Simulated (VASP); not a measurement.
Here is a VASP 6.6.1 calculation.

File INCAR:

```
PREC = Accurate
ENCUT = 500
EDIFF = 1E-6
ISMEAR = 0
SIGMA = 0.15
LREAL = F
LASPH = T
NELM = 200
ALGO = Normal
ISIF = 2
LWAVE = F
LCHARG = F
GGA = PE
NBANDS = 33
GGA_COMPAT = F
LMAXMIX = 6
```

File KPOINTS:

```
Automatic mesh
0
Gamma
  3 3 3
```

The input POSCAR:

```
Nd3Si2I
1.0
   -2.6632041584      2.6632041584      6.8290020565
    2.6632041584     -2.6632041584      6.8290020565
    2.6632041584      2.6632041584     -6.8290020565
Nd Si I
3 2 1
Direct
    0.5000000000      0.5000000000      0.0000000000
    0.7661502682      0.7661502682      0.0000000000
    0.2338497318      0.2338497318      0.0000000000
    0.8420920082      0.3420920082      0.5000000000
    0.6579079918      0.1579079918      0.5000000000
    0.0000000000      0.0000000000      0.0000000000
```

Potentials or basis: VASP PAW PBE potentials, release 64 (Nd_3, Si, I), 4f in core.

Launch:

```sh
$ cat potpaw_PBE.64/Nd_3/POTCAR potpaw_PBE.64/Si/POTCAR potpaw_PBE.64/I/POTCAR > POTCAR
$ mpirun -np 1 vasp_std > vasp.out
```

**Question.** Estimate the pressure.

**Answer.** 0.3 GPa.

**Question.** Predict the band gap on the k mesh.

**Answer.** Zero (bands 24 and 25 overlap by 0.67 eV).

**Question.** Predict the largest force.

**Answer.** 0.075 eV/Å.

Stress tensor (GPa, compression positive):
```
0.23 0.00 0.00
0.00 0.23 0.00
0.00 0.00 0.59
```

Caveat: the k points lie up to 0.42 Å⁻¹ apart, too coarse for converged energies and pressures of a metal; spin-orbit coupling is left out, which moves the levels of the heavy elements; the 4f electrons are frozen in the core, so they carry no moment and show no levels; the run has no spin polarisation. Spin polarisation is off, so any magnetic state and its effect on volume and gap are missing.

Run time: the PBE single point behind this (6 atoms in its input) took 91 s of wall time on one MPI rank of AMD EPYC 7R13 (Zen 3). The host was shared, so the time is rough.
